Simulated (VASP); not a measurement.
# Mo (Im-3m) in VASP: a series of runs

The runs below take Mo through single point, with LDA.

Everything below comes from runs of VASP 6.6.1. Logs are shortened: lines on timing, memory, paths and dates and some standing lists are left out, and cuts for length are marked.

### 1 The cell of the first run

Symmetry: Im-3m, No. 229, cubic system. Conventional cell: a = 2.549 Å, b = 2.549 Å, c = 2.549 Å, α = 90.00°, β = 90.00°, γ = 90.00°. Mo (site symmetry m-3m) has 14 Mo at 2.21 to 2.55 Å within 2.9 Å.

### 2 Single point, LDA (8.28 Å³/atom)

The input, INCAR:

```
SYSTEM = Mo
  PREC = Accurate
  ENCUT = 500
  EDIFF = 1E-6
  ISMEAR = -1
  SIGMA = 0.1
  LREAL = .FALSE.
  LASPH = .TRUE.
  NELM = 120
  ALGO = Normal
  ISIF = 2
  LWAVE = .FALSE.
  LCHARG = .TRUE.
  GGA = CA
  LELF = .TRUE.
  LVHAR = .TRUE.
  NBANDS = 13
  GGA_COMPAT = .FALSE.
```

The input, KPOINTS:

```
regular mesh
0
G
  19 19 19
  0 0 0
```

The input, POSCAR:

```
Mo
1.0
   -1.2745800382      1.2745800382      1.2745800382
    1.2745800382     -1.2745800382      1.2745800382
    1.2745800382      1.2745800382     -1.2745800382
Mo
1
Direct
    0.0000000000      0.0000000000      0.0000000000
```

Potentials or basis: VASP PAW LDA potentials, release 64 (Mo_sv).

Started as:

```
$ cat potpaw_LDA.64/Mo_sv/POTCAR > POTCAR
$ mpirun -np 1 vasp_std > vasp.out
```

OUTCAR:

```text
SYSTEM = Mo
   PREC = Accurate
   ENCUT = 500
   EDIFF = 1E-6
   ISMEAR = -1
   LREAL = .FALSE.
   LASPH = .TRUE.
   NELM = 120
   ISIF = 2
   GGA = CA

 ion  position               nearest neighbor table
   1  0.000  0.000  0.000-

  LATTYP: Found a body centered cubic cell.
 ALAT       =     2.5491600764

  Lattice vectors:

 A1 = (  -1.2745800382,   1.2745800382,   1.2745800382)
 A2 = (   1.2745800382,  -1.2745800382,   1.2745800382)
 A3 = (   1.2745800382,   1.2745800382,  -1.2745800382)

Analysis of symmetry for initial positions (statically):
=====================================================================
 Subroutine PRICEL returns:
 Original cell was already a primitive cell.

 Routine SETGRP: Setting up the symmetry group for a
 body centered cubic supercell.

 Subroutine GETGRP returns: Found 48 space group operations
 (whereof 48 operations were pure point group operations)
 out of a pool of 48 trial point group operations.

The static configuration has the point symmetry O_h .

Analysis of symmetry for dynamics (positions and initial velocities):
=====================================================================
 Subroutine PRICEL returns:
 Original cell was already a primitive cell.

 Routine SETGRP: Setting up the symmetry group for a
 body centered cubic supercell.

 Subroutine GETGRP returns: Found 48 space group operations
 (whereof 48 operations were pure point group operations)
 out of a pool of 48 trial point group operations.

The dynamic configuration has the point symmetry O_h .

 Subroutine INISYM returns: Found 48 space group operations
 (whereof 48 operations are pure point group operations),
 and found     1 'primitive' translations

----------------------------------------------------------------------------------------

                                     Primitive cell

  volume of cell :       8.2825

  direct lattice vectors                    reciprocal lattice vectors
    -1.274580038  1.274580038  1.274580038     0.000000000  0.392286075  0.392286075
     1.274580038 -1.274580038  1.274580038     0.392286075  0.000000000  0.392286075
     1.274580038  1.274580038 -1.274580038     0.392286075  0.392286075  0.000000000

  length of vectors
     2.207637384  2.207637384  2.207637384     0.554776287  0.554776287  0.554776287

  position of ions in fractional coordinates (direct lattice)
     0.000000000  0.000000000  0.000000000

  ion indices of the primitive-cell ions
   primitive index   ion index
                 1           1

----------------------------------------------------------------------------------------

 KPOINTS: regular mesh

Automatic generation of k-mesh.
 Grid dimensions read from file:
 generate k-points for:   19   19   19

 Generating k-lattice:

  Cartesian coordinates                     Fractional coordinates (reciprocal lattice)
     0.000000000  0.020646636  0.020646636     0.052631579  0.000000000  0.000000000
     0.020646636  0.000000000  0.020646636     0.000000000  0.052631579  0.000000000
     0.020646636  0.020646636  0.000000000     0.000000000  0.000000000  0.052631579

  Length of vectors
     0.029198752  0.029198752  0.029198752

  Shift w.r.t. Gamma in fractional coordinates (k-lattice)
     0.000000000  0.000000000  0.000000000

 Subroutine IBZKPT returns following result:
 ===========================================

 Found    220 irreducible k-points:

 Following reciprocal coordinates:
            Coordinates               Weight
  0.000000  0.000000  0.000000      1.000000
  0.052632  0.000000  0.000000     12.000000
  0.105263  0.000000  0.000000     12.000000
  0.157895  0.000000  0.000000     12.000000
  0.210526  0.000000  0.000000     12.000000
  0.263158  0.000000  0.000000     12.000000
[... 16 lines left out ...]
  0.263158  0.105263 -0.000000     48.000000
  0.315789  0.105263  0.000000     48.000000
 [... further k-points ...]
   k-points           NKPTS =    220   k-points in BZ     NKDIM =    220   number of bands    NBANDS=     13
   number of dos      NEDOS =    301   number of ions     NIONS =      1
   total plane-waves  NPLWV =   4096
   dimension x,y,z NGX =    16 NGY =   16 NGZ =   16
   dimension x,y,z NGXF=    32 NGYF=   32 NGZF=   32
   ions per type =               1
   NGX,Y,Z   is equivalent  to a cutoff of  12.05, 12.05, 12.05 a.u.
   NGXF,Y,Z  is equivalent  to a cutoff of  24.10, 24.10, 24.10 a.u.
 SYSTEM =  Mo
   PREC   = accura    normal or accurate (medium, high low for compatibility)
   ISTART =      0    job   : 0-new  1-cont  2-samecut
   ICHARG =      2    charge: 1-file 2-atom 10-const
   ISPIN  =      1    spin polarized calculation?
   LNONCOLLINEAR =      F non collinear calculations
   LSORBIT =      F    spin-orbit coupling
   LASPH  =      T    aspherical Exc in radial PAW
   ENCUT  =  500.0 eV  36.75 Ry    6.06 a.u.   4.03  4.03  4.03*2*pi/ulx,y,z
   NELM   =    120;   NELMIN=  2; NELMDL= -5     # of ELM steps
   EDIFF  = 0.1E-05   stopping-criterion for ELM
   LREAL  =      F    real-space projection
   EDIFFG = 0.1E-04   stopping-criterion for IOM
   NSW    =      0    number of steps for IOM
   IBRION =     -1    ionic relax: 0-MD 1-quasi-New 2-CG
   NFREE  =      0    steps in history (QN), initial steepest desc. (CG)
   ISIF   =      2    stress and relaxation
   ISYM   =      2    0-nonsym 1-usesym 2-fastsym
   POTIM  = 0.5000    time-step for ionic-motion
   TEBEG  =    0.0;   TEEND  =   0.0 temperature during run
   PSTRESS=    0.0 pullay stress
   NELECT =      14.0000    total number of electrons
   NUPDOWN=      -1.0000    fix difference up-down
   EMIN   =  10.00;   EMAX   =-10.00  energy-range for DOS
   EFERMI =   0.00;   METHOD = LEGACY
   ISMEAR =    -1;   SIGMA  =   0.10  broadening in eV -4-tet -1-fermi 0-gaus
   EFERMI_NEDOS =   21; number of points for ismear=-14 and -15
   IALGO  =     38    algorithm
   IMIX   =      4    mixing-type and parameters
     AMIX     =   0.40;   BMIX     =  1.00
     AMIX_MAG =   1.60;   BMIX_MAG =  1.00
  volume/ion in A,a.u.               =       8.28        55.89
  Fermi-wavevector in a.u.,A,eV,Ry     =   1.950131  3.685213 51.743092  3.803010
  Thomas-Fermi vector in A             =   2.977733
   LORBIT       =      0    0 simple, 1 ext, 2 COOP (PROOUT), +10 PAW based schemes
   GGA     = CA    functional components
   LHFCALC =     F    Hartree Fock is set to
   AEXX    =    0.0000 exact exchange contribution
   IVDW    =     0    specifies the selected vdW correction
   LEPSILON=     F    determine dielectric tensor
   LRPA    =     F    only Hartree local field effects (RPA)
 non-spin polarized calculation
  energy-cutoff  :      500.00
  volume of cell :        8.28
 maximum number of plane-waves:       236
   NGX =  7   NGY =  7   NGZ =  7

 number of electron      14.0000006 magnetization

 Free energy of the ion-electron system (eV)
  ---------------------------------------------------
  ext. energy  EPLUGINS =         0.00000000
  ---------------------------------------------------
  free energy    TOTEN  =        -4.68459247 eV

  energy without entropy =       -4.66467462  energy(sigma->0) =       -4.67463354

 E-fermi :  26.1700     XC(G=0): -17.5000

 val. band max:       26.1682802538   @ k =   0.1053   0.1053   0.0000
 cond. band min:      26.1793095255   @ k =   0.1053   0.1053   0.0000
 fundamental gap:      0.0110292717
 Fermi energy:        26.1699679218

 k-point     1 :       0.0000    0.0000    0.0000
  band No.  band energies     occupation
      1     -37.7500      2.00000
      2      -6.7085      2.00000
      3      -6.7085      2.00000
      4      -6.7085      2.00000
      5      19.1854      2.00000
      6      22.2563      2.00000
      7      22.2563      2.00000
      8      22.2563      2.00000
      9      28.2815      0.00000
     10      28.2815      0.00000
     11      40.2887      0.00000
     12      40.2887      0.00000
     13      40.2887      0.00000

 k-point     2 :       0.0526    0.0000    0.0000
  band No.  band energies     occupation
      1     -37.6925      2.00000
      2      -6.9639      2.00000
      3      -6.7854      2.00000
      4      -6.7152      2.00000
      5      19.4509      2.00000
      6      22.0699      2.00000
      7      22.2411      2.00000
      8      22.5287      2.00000
      9      27.9021      0.00000
     10      28.2524      0.00000
     11      40.5673      0.00000
     12      40.7174      0.00000
     13      41.1535      0.00000

 k-point     3 :       0.1053    0.0000    0.0000
  band No.  band energies     occupation
      1     -37.5231      2.00000
      2      -7.6800      2.00000
      3      -7.0029      2.00000
      4      -6.7347      2.00000
      5      19.9946      2.00000
      6      21.5655      2.00000
      7      22.3265      2.00000
      8      23.3309      2.00000
      9      27.1896      0.00007
     10      28.1960      0.00000
     11      41.3326      0.00000
     12      41.9484      0.00000
     13      43.3556      0.00000
[... 305 lines left out ...]
 k-point    23 :       0.2632    0.1053   -0.0000
  band No.  band energies     occupation
      1     -35.9626      2.00000
      2     -12.4881      2.00000
      3      -8.7312      2.00000
      4      -7.2152      2.00000
      5      17.7510      2.00000
      6      19.1155      2.00000
      7      25.6105      1.99259
      8      27.7044      0.00000
      9      30.2906      0.00000
     10      33.2387      0.00000
     11      43.0056      0.00000
     12      48.9237      0.00000
     13      51.9025      0.00000

 k-point    24 :       0.3158    0.1053    0.0000
  band No.  band energies     occupation
      1     -35.5917      2.00000
      2     -13.4019      2.00000
      3      -9.1062      2.00000
      4      -7.2661      2.00000
      5      17.0214      2.00000
      6      18.6856      2.00000
      7      26.5294      0.05349
      8      28.9336      0.00000
      9      31.0894      0.00000
     10      35.4878      0.00000
     11      41.7844      0.00000
     12      49.4430      0.00000
     13      54.0745      0.00000

 [... further k-points ...]

------------------------ aborting loop because EDIFF is reached ----------------------------------------

  FORCE on cell =-STRESS in cart. coord.  units (eV):
  Direction    XX          YY          ZZ          XY          YZ          ZX
  --------------------------------------------------------------------------------------
  -------------------------------------------------------------------------------------
  Total       29.3802254     29.3802254     29.3802254      0.0000000      0.0000000      0.0000000
  in kB     5683.3496656   5683.3496656   5683.3496656      0.0000000      0.0000000      0.0000000
  external PRESSURE =    5683.3496656 kB  Pullay stress =       0.0000000 kB

 VOLUME and BASIS-vectors are now :
 -----------------------------------------------------------------------------
  energy-cutoff  :      500.00
  volume of cell :        8.28
      direct lattice vectors                 reciprocal lattice vectors
    -1.274580038  1.274580038  1.274580038     0.000000000  0.392286075  0.392286075
     1.274580038 -1.274580038  1.274580038     0.392286075  0.000000000  0.392286075
     1.274580038  1.274580038 -1.274580038     0.392286075  0.392286075  0.000000000

 POSITION                                       TOTAL-FORCE (eV/Angst)
 -----------------------------------------------------------------------------------
      0.00000      0.00000      0.00000        -0.000000     -0.000000     -0.000000
 -----------------------------------------------------------------------------------
    total drift:                                0.000000      0.000000     -0.000000

  FREE ENERGIE OF THE ION-ELECTRON SYSTEM (eV)
  ---------------------------------------------------
  free  energy   TOTEN  =        -4.6845924713 eV

  energy  without entropy=       -4.6646746154  energy(sigma->0) =       -4.67463354
```

Wall time 12 s (1 thread of Intel Xeon (Emerald Rapids), shared host); peak memory 0.13 GiB.

What came out:

```yaml
Free_energy: -4.6846 eV
Pressure: 568.3 GPa
Band_gap_on_the_k_mesh: zero (bands 7 and 8 overlap by 11.99 eV)
```

Levels at points of the mesh, in eV from the Fermi level:
| k point | band 3 | band 4 | band 5 | band 6 | band 7 | band 8 | band 9 | band 10 | band 11 | band 12 |
| --- | --- | --- | --- | --- | --- | --- | --- | --- | --- | --- |
| (0.00, 0.00, 0.00) | -32.88 | -32.88 | -6.98 | -3.91 | -3.91 | -3.91 | 2.11 | 2.11 | 14.12 | 14.12 |

Caveat: the cell stands under pressure.

### 3 Single point, LDA (10.84 Å³/atom)

This run uses another cell than the first one, of 10.84 Å³/atom.

The input, INCAR:

```
ALGO = Normal
EDIFF = 1E-6
ENCUT = 500
GGA = CA
GGA_COMPAT = F
ISIF = 2
ISMEAR = -1
LASPH = T
LCHARG = T
LELF = T
LREAL = F
LVHAR = T
LWAVE = F
NBANDS = 13
NELM = 120
PREC = Accurate
SIGMA = 0.1
```

The input, KPOINTS:

```
k-points
0
Gamma
  19 19 19
```

The input, POSCAR:

```
Mo
1.0
   -1.3943026352      1.3943026352      1.3943026352
    1.3943026352     -1.3943026352      1.3943026352
    1.3943026352      1.3943026352     -1.3943026352
Mo
1
Direct
    0.0000000000      0.0000000000      0.0000000000
```

Potentials or basis: VASP PAW LDA potentials, release 64 (Mo_sv).

Started as:

```
$ cat potpaw_LDA.64/Mo_sv/POTCAR > POTCAR
$ mpirun -np 1 vasp_std > vasp.out
```

OUTCAR:

```text
EDIFF = 1E-6
   ENCUT = 500
   GGA = CA
   ISIF = 2
   ISMEAR = -1
   LASPH = T
   LREAL = F
   NELM = 120
   PREC = Accurate

 ion  position               nearest neighbor table
   1  0.000  0.000  0.000-

  LATTYP: Found a body centered cubic cell.
 ALAT       =     2.7886052704

  Lattice vectors:

 A1 = (  -1.3943026352,   1.3943026352,   1.3943026352)
 A2 = (   1.3943026352,  -1.3943026352,   1.3943026352)
[... 562 lines left out ...]
     12      38.5895      0.00000
     13      44.0323      0.00000

 [... further k-points ...]

------------------------ aborting loop because EDIFF is reached ----------------------------------------

  FORCE on cell =-STRESS in cart. coord.  units (eV):
  Direction    XX          YY          ZZ          XY          YZ          ZX
  --------------------------------------------------------------------------------------
  -------------------------------------------------------------------------------------
  Total       12.7436425     12.7436425     12.7436425     -0.0000000      0.0000000      0.0000000
  in kB     1883.0984491   1883.0984491   1883.0984491     -0.0000000      0.0000000      0.0000000
  external PRESSURE =    1883.0984491 kB  Pullay stress =       0.0000000 kB

 VOLUME and BASIS-vectors are now :
 -----------------------------------------------------------------------------
  energy-cutoff  :      500.00
  volume of cell :       10.84
      direct lattice vectors                 reciprocal lattice vectors
    -1.394302635  1.394302635  1.394302635     0.000000000  0.358602205  0.358602205
     1.394302635 -1.394302635  1.394302635     0.358602205  0.000000000  0.358602205
     1.394302635  1.394302635 -1.394302635     0.358602205  0.358602205  0.000000000

 POSITION                                       TOTAL-FORCE (eV/Angst)
 -----------------------------------------------------------------------------------
      0.00000      0.00000      0.00000         0.000000      0.000000      0.000000
 -----------------------------------------------------------------------------------
    total drift:                                0.000000      0.000000      0.000000

  FREE ENERGIE OF THE ION-ELECTRON SYSTEM (eV)
  ---------------------------------------------------
  free  energy   TOTEN  =       -10.2203006830 eV

  energy  without entropy=      -10.1982413493  energy(sigma->0) =      -10.20927102
```

OSZICAR:

```text
N       E                     dE             d eps       ncg     rms          rms(c)
DAV:   1     0.937407209242E+02    0.93741E+02   -0.77623E+03  5840   0.112E+03
DAV:   2    -0.963205694106E+01   -0.10337E+03   -0.99500E+02  6365   0.326E+02
DAV:   3    -0.106491984837E+02   -0.10171E+01   -0.10153E+01  6495   0.336E+01
DAV:   4    -0.106513412890E+02   -0.21428E-02   -0.21428E-02  6415   0.177E+00
DAV:   5    -0.106513519805E+02   -0.10691E-04   -0.10693E-04  6540   0.114E-01    0.363E+01
DAV:   6    -0.103067896872E+02    0.34456E+00   -0.28800E-01  6035   0.741E+00    0.161E+01
DAV:   7    -0.102235984970E+02    0.83191E-01   -0.11700E-01  6240   0.454E+00    0.127E+00
DAV:   8    -0.102203026267E+02    0.32959E-02   -0.65619E-03  5850   0.113E+00    0.267E-01
DAV:   9    -0.102202876126E+02    0.15014E-04   -0.49678E-05  6735   0.875E-02    0.475E-02
DAV:  10    -0.102203007226E+02   -0.13110E-04   -0.68745E-06  5980   0.327E-02    0.538E-03
DAV:  11    -0.102203006830E+02    0.39594E-07   -0.31094E-07  3275   0.782E-03
   1 F= -.10220301E+02 E0= -.10209271E+02  d E =-.220593E-01
```

Run time: 16 s. Hardware: 1 thread of Intel Xeon (Emerald Rapids), shared host; peak memory 0.14 GiB.

What came out:

```
Free energy            : -10.2203 eV
Pressure               : 188.3 GPa
Band gap on the k mesh : zero (bands 7 and 8 overlap by 8.54 eV)
```

Caveat: the cell stands under pressure.
